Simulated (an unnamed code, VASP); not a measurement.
Two plane-wave programs on Si23H4O48

```
CELL_PARAMETERS angstrom
9.83160 0.00000 0.00000
-4.91580 8.51441 0.00000
0.00000 0.00000 10.81820
ATOMIC_POSITIONS crystal
Si 0.26684 0.00098 0.16347
Si 0.00285 0.27037 0.33570
Si 0.23061 0.23541 0.00010
Si 0.26535 0.99775 0.66365
Si 0.99321 0.26636 0.83503
Si 0.23231 0.22851 0.50175
Si 0.26828 0.50274 0.16721
Si 0.99978 0.76761 0.33315
Si 0.23386 0.73303 0.99665
Si 0.99892 0.76669 0.83271
Si 0.23443 0.73561 0.49762
Si 0.76924 0.00430 0.16724
Si 0.49845 0.26709 0.33264
Si 0.72664 0.23202 0.00030
Si 0.76572 0.00123 0.66690
Si 0.49457 0.26577 0.83203
Si 0.73277 0.23381 0.49924
Si 0.76517 0.50083 0.16730
Si 0.50119 0.77037 0.33205
Si 0.73508 0.73690 0.00121
Si 0.76319 0.49956 0.66634
Si 0.50465 0.76921 0.83163
Si 0.73275 0.73549 0.49969
O 0.06877 0.20662 0.44624
O 0.29612 0.36583 0.10991
O 0.14021 0.43474 0.27866
O 0.20246 0.06990 0.05539
O 0.36238 0.29444 0.39136
O 0.43070 0.13842 0.22135
O 0.06543 0.20987 0.94571
O 0.30388 0.35177 0.61665
O 0.13567 0.42902 0.77808
O 0.19971 0.05743 0.54993
O 0.35846 0.29582 0.88797
O 0.42848 0.13645 0.72173
O 0.06790 0.70632 0.44383
O 0.29912 0.86841 0.10315
O 0.13683 0.93004 0.27352
O 0.20408 0.56985 0.05801
O 0.36398 0.79940 0.38658
O 0.43429 0.64068 0.22152
O 0.06775 0.70498 0.94236
O 0.29936 0.86433 0.60902
O 0.13503 0.93004 0.77389
O 0.20585 0.56995 0.55544
O 0.35939 0.78706 0.88338
O 0.45745 0.64843 0.71430
O 0.56833 0.20467 0.44119
O 0.79072 0.36288 0.10970
O 0.63447 0.43318 0.27686
O 0.70322 0.06912 0.05732
O 0.86583 0.29920 0.39139
O 0.93374 0.14158 0.22412
O 0.56175 0.20462 0.94369
O 0.79140 0.36227 0.61097
O 0.63035 0.43231 0.77517
O 0.70537 0.06909 0.55548
O 0.85400 0.29271 0.88822
O 0.93076 0.13663 0.72449
O 0.56846 0.70787 0.44230
O 0.79902 0.86851 0.11014
O 0.63944 0.93563 0.27729
O 0.70548 0.57144 0.05743
O 0.86379 0.79712 0.38999
O 0.93059 0.63562 0.22438
O 0.56975 0.70901 0.94538
O 0.79447 0.86456 0.61073
O 0.63681 0.93933 0.77827
O 0.70413 0.56993 0.55610
O 0.86338 0.79661 0.88968
O 0.92852 0.63351 0.72462
H 0.45230 0.54777 0.72534
H 0.22975 0.35611 0.67555
H 0.30280 0.58497 0.59564
H 0.10957 0.49739 0.68207
```

Alike in both runs: task single point; functional PBE; dispersion D3(BJ); k mesh 1 × 1 × 1; occupations gaussian, width 0.02 eV; no spin polarisation.

```csv
,VASP,unnamed code
version,VASP 6.6.1,unnamed code
potentials or method,"VASP PAW PBE potentials, release 64 (Si, O, H)","scalar-relativistic, plane waves, PAW"
plane-wave cutoff (eV),520,420
valence electrons in the cell,384,384
```

|  | VASP | unnamed code | unnamed code less VASP |
| --- | --- | --- | --- |
| gap on the k mesh at the Fermi level (eV) | 5.46 | 5.46 | +0.001 |
| least direct gap on the mesh (eV) | 5.46 | 5.46 | +0.001 |

Run times:

- unnamed code: 2 s of wall time on 4 threads of an AMD EPYC 9R45 (Zen 5), started by `dft run input.yaml --threads 4 --pin off --max-ram 16384MiB --backend cpu --events-out ev --progress --plain --runs-dir out`.

Each time is that of a single run on a shared host, so it is rough. A time includes anything else that the run computed. The unnamed code was a development build.
